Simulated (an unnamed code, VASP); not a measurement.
One calculation of Au, two programs

```
Au
1.0
     0.00000    1.99562    1.99562
     1.99562    0.00000    1.99562
     1.99562    1.99562    0.00000
Au
1
Cartesian
  0.0000 0.0000 0.0000
```

Alike in both runs: task single point; functional LDA; k mesh 22 × 22 × 22; occupations fermi-dirac, width 0.1 eV; no spin polarisation.

|  | VASP | unnamed code |
| --- | --- | --- |
| version | VASP 6.6.1 | unnamed code |
| potentials or method | VASP PAW LDA potentials, release 64 (Au), cutoff 520 eV | plane waves (420 eV) with PAW, scalar-relativistic |
| valence electrons in the cell | 11 | 19 |

|  | VASP | unnamed code | unnamed code less VASP |
| --- | --- | --- | --- |
| pressure (GPa) | 9.8 | 9.2 | -0.58 |

LDA's correlation is that of Perdew and Zunger in VASP and of Perdew and Wang (1992) in the unnamed code. VASP's potentials hold 11 valence electrons a cell and the unnamed code's 19, so a difference there can come from the potentials and not from the codes.

Neither program's run includes spin-orbit coupling.
